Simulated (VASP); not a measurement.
# Zn: single point with r2SCAN

The system is Zn.

```
Zn
1.0
     2.54186    0.00000    0.00000
    -1.27093    2.20132    0.00000
     0.00000    0.00000    9.49138
Zn
4
Direct
  0.00000 0.00000 0.00000
  0.00000 0.00000 0.50000
  0.33333 0.66667 0.25000
  0.66667 0.33333 0.75000
```

| Quantity | Value |
| --- | --- |
| Program | VASP 6.6.1 |
| Task | single point |
| Functional | r2SCAN |
| Potentials or basis | VASP PAW PBE potentials, release 64 (Zn) |
| Cutoff | 520 eV |
| k mesh | 16 × 16 × 4 |
| Occupations | fermi-dirac, width 0.1 eV |
| Spin | no spin polarisation |

The pressure is 9.8 GPa and the band gap on the k mesh is zero (bands 24 and 25 overlap by 4.51 eV).

Stress tensor (GPa, compression positive):
```
11.58  0.00  0.00
 0.00 11.58  0.00
 0.00  0.00  6.38
```

Levels at points of the mesh, in eV from the Fermi level:
| k point | band 22 | band 23 | band 24 | band 25 | band 26 | band 27 |
| --- | --- | --- | --- | --- | --- | --- |
| (0.00, 0.00, 0.00) | -7.62 | -7.62 | -4.58 | -3.07 | 5.18 | 5.18 |
| (0.50, 0.00, 0.00) | -2.75 | -2.43 | -1.92 | 0.35 | 0.47 | 3.72 |
| (0.00, 0.00, 0.50) | -7.66 | -6.98 | -6.98 | 0.33 | 0.33 | 10.74 |
| (0.50, 0.00, 0.50) | -3.16 | -2.16 | -2.16 | 1.01 | 1.01 | 2.46 |

Run time: 4.5 min on 1 thread of Intel(R) Xeon(R) 6975P-C (Granite Rapids), with other jobs on the host, peak memory 0.24 GiB.

Caveat: the stress differs along the axes, from 6 to 12 GPa; the PAW data sets were made with another functional, which shifts forces and pressure a little.
